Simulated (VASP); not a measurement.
# BaTe in VASP: further runs

Runs on BaTe. Level: PBEsol. Tasks: single point.

All numbers are computed with VASP 6.6.1; they aren't measurements. Logs are shortened: lines on timing, memory, paths and dates and some standing lists are left out, and cuts for length are marked.

## Step 1: The cell of the first run

Symmetry: Fm-3m, No. 225, cubic system. The conventional cell has a = 7.033 Å, b = 7.033 Å, c = 7.033 Å, α = 90.00°, β = 90.00°, γ = 90.00°. Within 4.6 Å of Ba (site symmetry m-3m) lie 6 Te at 3.52 Å. Te (site symmetry m-3m) has 6 Ba at 3.52 Å within 4.6 Å.

## Step 2: Single point, PBEsol (43.49 Å³/atom)

File INCAR:

```
PREC = Accurate ; ENCUT = 520
EDIFF = 1E-6 ; ISMEAR = 0
SIGMA = 0.05 ; LREAL = False
LASPH = True ; NELM = 100
ALGO = Normal ; ISIF = 2
LWAVE = False ; LCHARG = False
GGA = PS ; NBANDS = 15
```

File KPOINTS:

```
regular mesh
0
Gamma
  8 8 8
```

File POSCAR:

```
BaTe
1.0
    0.0000000000      3.5165621530      3.5165621530
    3.5165621530      0.0000000000      3.5165621530
    3.5165621530      3.5165621530      0.0000000000
Ba Te
1 1
Direct
    0.5000000000      0.5000000000      0.5000000000
    0.0000000000      0.0000000000      0.0000000000
```

Potentials or basis: VASP PAW PBE potentials, release 64 (Ba_sv, Te).

Started as:

```console
> cat potpaw_PBE.64/Ba_sv/POTCAR potpaw_PBE.64/Te/POTCAR > POTCAR
> mpirun -np 1 vasp_std > vasp.out
```

OUTCAR:

```text
PREC = Accurate
   ENCUT = 520
   EDIFF = 1E-6
   ISMEAR = 0
   LREAL = False
   LASPH = True
   NELM = 100
   ISIF = 2
   GGA = PS

 ion  position               nearest neighbor table
   1  0.500  0.500  0.500-   2 3.52   2 3.52   2 3.52   2 3.52   2 3.52   2 3.52
   2  0.000  0.000  0.000-   1 3.52   1 3.52   1 3.52   1 3.52   1 3.52   1 3.52

  LATTYP: Found a face centered cubic cell.
 ALAT       =     7.0331243060

  Lattice vectors:

 A1 = (   0.0000000000,   3.5165621530,   3.5165621530)
 A2 = (   3.5165621530,   0.0000000000,   3.5165621530)
 A3 = (   3.5165621530,   3.5165621530,   0.0000000000)

Analysis of symmetry for initial positions (statically):
=====================================================================
 Subroutine PRICEL returns:
 Original cell was already a primitive cell.

 Routine SETGRP: Setting up the symmetry group for a
 face centered cubic supercell.

 Subroutine GETGRP returns: Found 48 space group operations
 (whereof 48 operations were pure point group operations)
 out of a pool of 48 trial point group operations.

The static configuration has the point symmetry O_h .

Analysis of symmetry for dynamics (positions and initial velocities):
=====================================================================
 Subroutine PRICEL returns:
 Original cell was already a primitive cell.

 Routine SETGRP: Setting up the symmetry group for a
 face centered cubic supercell.

 Subroutine GETGRP returns: Found 48 space group operations
 (whereof 48 operations were pure point group operations)
 out of a pool of 48 trial point group operations.

The dynamic configuration has the point symmetry O_h .

 Subroutine INISYM returns: Found 48 space group operations
 (whereof 48 operations are pure point group operations),
 and found     1 'primitive' translations

----------------------------------------------------------------------------------------

                                     Primitive cell

  volume of cell :      86.9731

  direct lattice vectors                    reciprocal lattice vectors
     0.000000000  3.516562153  3.516562153    -0.142184320  0.142184320  0.142184320
     3.516562153  0.000000000  3.516562153     0.142184320 -0.142184320  0.142184320
     3.516562153  3.516562153  0.000000000     0.142184320  0.142184320 -0.142184320

  length of vectors
     4.973169890  4.973169890  4.973169890     0.246270467  0.246270467  0.246270467

  position of ions in fractional coordinates (direct lattice)
     0.500000000  0.500000000  0.500000000
     0.000000000  0.000000000  0.000000000

  ion indices of the primitive-cell ions
   primitive index   ion index
                 1           1
                 2           2

----------------------------------------------------------------------------------------

 KPOINTS: regular mesh

Automatic generation of k-mesh.
 Grid dimensions read from file:
 generate k-points for:    8    8    8

 Generating k-lattice:

  Cartesian coordinates                     Fractional coordinates (reciprocal lattice)
    -0.017773040  0.017773040  0.017773040     0.125000000  0.000000000  0.000000000
     0.017773040 -0.017773040  0.017773040     0.000000000  0.125000000  0.000000000
     0.017773040  0.017773040 -0.017773040     0.000000000  0.000000000  0.125000000

  Length of vectors
     0.030783808  0.030783808  0.030783808

  Shift w.r.t. Gamma in fractional coordinates (k-lattice)
     0.000000000  0.000000000  0.000000000

 Subroutine IBZKPT returns following result:
 ===========================================

 Found     29 irreducible k-points:

 Following reciprocal coordinates:
            Coordinates               Weight
  0.000000  0.000000  0.000000      1.000000
  0.125000  0.000000  0.000000      8.000000
  0.250000  0.000000  0.000000      8.000000
  0.375000  0.000000  0.000000      8.000000
  0.500000  0.000000  0.000000      4.000000
  0.125000  0.125000  0.000000      6.000000
[... 16 lines left out ...]
  0.500000  0.250000  0.125000     48.000000
 -0.375000  0.250000  0.125000     24.000000
 [... further k-points ...]
   k-points           NKPTS =     29   k-points in BZ     NKDIM =     29   number of bands    NBANDS=     15
   number of dos      NEDOS =    301   number of ions     NIONS =      2
   total plane-waves  NPLWV =  64000
   dimension x,y,z NGX =    40 NGY =   40 NGZ =   40
   dimension x,y,z NGXF=    80 NGYF=   80 NGZF=   80
   ions per type =               1   1
   NGX,Y,Z   is equivalent  to a cutoff of  13.37, 13.37, 13.37 a.u.
   NGXF,Y,Z  is equivalent  to a cutoff of  26.74, 26.74, 26.74 a.u.
 SYSTEM =  unknown system
   PREC   = accura    normal or accurate (medium, high low for compatibility)
   ISTART =      0    job   : 0-new  1-cont  2-samecut
   ICHARG =      2    charge: 1-file 2-atom 10-const
   ISPIN  =      1    spin polarized calculation?
   LNONCOLLINEAR =      F non collinear calculations
   LSORBIT =      F    spin-orbit coupling
   LASPH  =      T    aspherical Exc in radial PAW
   ENCUT  =  520.0 eV  38.22 Ry    6.18 a.u.   9.25  9.25  9.25*2*pi/ulx,y,z
   NELM   =    100;   NELMIN=  2; NELMDL= -5     # of ELM steps
   EDIFF  = 0.1E-05   stopping-criterion for ELM
   LREAL  =      F    real-space projection
   EDIFFG = 0.1E-04   stopping-criterion for IOM
   NSW    =      0    number of steps for IOM
   IBRION =     -1    ionic relax: 0-MD 1-quasi-New 2-CG
   NFREE  =      0    steps in history (QN), initial steepest desc. (CG)
   ISIF   =      2    stress and relaxation
   ISYM   =      2    0-nonsym 1-usesym 2-fastsym
   POTIM  = 0.5000    time-step for ionic-motion
   TEBEG  =    0.0;   TEEND  =   0.0 temperature during run
   PSTRESS=    0.0 pullay stress
   NELECT =      16.0000    total number of electrons
   NUPDOWN=      -1.0000    fix difference up-down
   EMIN   =  10.00;   EMAX   =-10.00  energy-range for DOS
   EFERMI =   0.00;   METHOD = LEGACY
   ISMEAR =     0;   SIGMA  =   0.05  broadening in eV -4-tet -1-fermi 0-gaus
   EFERMI_NEDOS =   21; number of points for ismear=-14 and -15
   IALGO  =     38    algorithm
   IMIX   =      4    mixing-type and parameters
     AMIX     =   0.40;   BMIX     =  1.00
     AMIX_MAG =   1.60;   BMIX_MAG =  1.00
  volume/ion in A,a.u.               =      43.49       293.46
  Fermi-wavevector in a.u.,A,eV,Ry     =   0.931079  1.759484 11.795001  0.866908
  Thomas-Fermi vector in A             =   2.057535
   LORBIT       =      0    0 simple, 1 ext, 2 COOP (PROOUT), +10 PAW based schemes
   GGA     = PS    functional components
   LHFCALC =     F    Hartree Fock is set to
   AEXX    =    0.0000 exact exchange contribution
   IVDW    =     0    specifies the selected vdW correction
   LEPSILON=     F    determine dielectric tensor
   LRPA    =     F    only Hartree local field effects (RPA)
 non-spin polarized calculation
 Gauss-broadening in eV      SIGMA  =   0.05
  energy-cutoff  :      520.00
  volume of cell :       86.97
 maximum number of plane-waves:      2397
 NGX is ok and might be reduce to    40

 number of electron      16.0000000 magnetization

 Free energy of the ion-electron system (eV)
  ---------------------------------------------------
  ext. energy  EPLUGINS =         0.00000000
  ---------------------------------------------------
  free energy    TOTEN  =        -9.18579294 eV

  energy without entropy =       -9.18579294  energy(sigma->0) =       -9.18579294

 E-fermi :   2.3228     XC(G=0):  -8.3538

 val. band max:        2.0648194686   @ k =   0.0000   0.0000   0.0000
 cond. band min:       3.5272127230   @ k =   0.5000   0.5000   0.0000
 fundamental gap:      1.4623932543
 Fermi energy:         2.3227624952

 k-point     1 :       0.0000    0.0000    0.0000
  band No.  band energies     occupation
      1     -24.9527      2.00000
      2     -10.0863      2.00000
      3     -10.0863      2.00000
      4     -10.0863      2.00000
      5      -7.4832      2.00000
      6       2.0648      2.00000
      7       2.0648      2.00000
      8       2.0648      2.00000
      9       4.7641      0.00000
     10       4.9401      0.00000
     11       4.9401      0.00000
     12       4.9401      0.00000
     13       5.5700      0.00000
     14       5.5700      0.00000
     15       8.8992      0.00000

 k-point     2 :       0.1250    0.0000    0.0000
  band No.  band energies     occupation
      1     -24.9508      2.00000
      2     -10.1561      2.00000
      3     -10.0880      2.00000
      4     -10.0880      2.00000
      5      -7.3725      2.00000
      6       1.5377      2.00000
      7       1.8323      2.00000
      8       1.8323      2.00000
      9       4.9221      0.00000
     10       5.1344      0.00000
     11       5.1344      0.00000
     12       5.4793      0.00000
     13       6.0094      0.00000
     14       6.0094      0.00000
     15       9.3918      0.00000

 k-point     3 :       0.2500    0.0000    0.0000
  band No.  band energies     occupation
      1     -24.9464      2.00000
      2     -10.3076      2.00000
      3     -10.0922      2.00000
      4     -10.0922      2.00000
      5      -7.1175      2.00000
      6       0.6847      2.00000
      7       1.4014      2.00000
      8       1.4014      2.00000
      9       5.0919      0.00000
     10       5.6498      0.00000
     11       5.6498      0.00000
     12       6.7174      0.00000
     13       7.0806      0.00000
     14       7.0806      0.00000
     15      10.1999      0.00000
[... 343 lines left out ...]
 k-point    23 :       0.5000    0.2500    0.1250
  band No.  band energies     occupation
      1     -24.9396      2.00000
      2     -10.3780      2.00000
      3     -10.1614      2.00000
      4     -10.1152      2.00000
      5      -6.9688      2.00000
      6       0.2800      2.00000
      7       1.0564      2.00000
      8       1.2669      2.00000
      9       5.0750      0.00000
     10       6.4835      0.00000
     11       6.8372      0.00000
     12       6.9925      0.00000
     13       7.6084      0.00000
     14       9.1792      0.00000
     15       9.4550      0.00000

 k-point    24 :      -0.3750    0.2500    0.1250
  band No.  band energies     occupation
      1     -24.9382      2.00000
      2     -10.4026      2.00000
      3     -10.1641      2.00000
      4     -10.1245      2.00000
      5      -6.9269      2.00000
      6       0.2355      2.00000
      7       1.0318      2.00000
      8       1.0689      2.00000
      9       5.6755      0.00000
     10       5.9542      0.00000
     11       7.2018      0.00000
     12       7.4276      0.00000
     13       7.9251      0.00000
     14       8.7833      0.00000
     15      10.0039      0.00000

 [... further k-points ...]

------------------------ aborting loop because EDIFF is reached ----------------------------------------

  FORCE on cell =-STRESS in cart. coord.  units (eV):
  Direction    XX          YY          ZZ          XY          YZ          ZX
  --------------------------------------------------------------------------------------
  -------------------------------------------------------------------------------------
  Total       -0.4458551     -0.4458551     -0.4458551     -0.0000000     -0.0000000      0.0000000
  in kB       -8.2133328     -8.2133328     -8.2133328     -0.0000000     -0.0000000      0.0000000
  external PRESSURE =      -8.2133328 kB  Pullay stress =       0.0000000 kB

 VOLUME and BASIS-vectors are now :
 -----------------------------------------------------------------------------
  energy-cutoff  :      520.00
  volume of cell :       86.97
      direct lattice vectors                 reciprocal lattice vectors
     0.000000000  3.516562153  3.516562153    -0.142184320  0.142184320  0.142184320
     3.516562153  0.000000000  3.516562153     0.142184320 -0.142184320  0.142184320
     3.516562153  3.516562153  0.000000000     0.142184320  0.142184320 -0.142184320

 POSITION                                       TOTAL-FORCE (eV/Angst)
 -----------------------------------------------------------------------------------
      3.51656      3.51656      3.51656        -0.000000      0.000000     -0.000000
      0.00000      0.00000      0.00000         0.000000     -0.000000      0.000000
 -----------------------------------------------------------------------------------
    total drift:                                0.000000     -0.000000      0.000000

  FREE ENERGIE OF THE ION-ELECTRON SYSTEM (eV)
  ---------------------------------------------------
  free  energy   TOTEN  =        -9.1857929383 eV

  energy  without entropy=       -9.1857929383  energy(sigma->0) =       -9.18579294
```

It took 73 s on 1 thread of Oxide Virtual Turin-like, shared host; peak memory 0.22 GiB.

What came out:

```yaml
Free_energy: -9.1858 eV
Pressure: -0.8 GPa
Band_gap_on_the_k_mesh: 1.46 eV (least direct gap 1.85 eV)
```

Caveat: the PAW data sets were made with another functional, which shifts forces and pressure a little; spin-orbit coupling is left out, which moves the levels of the heavy elements. A k mesh can miss the band edges.

(Continued in part 2 of 2.)
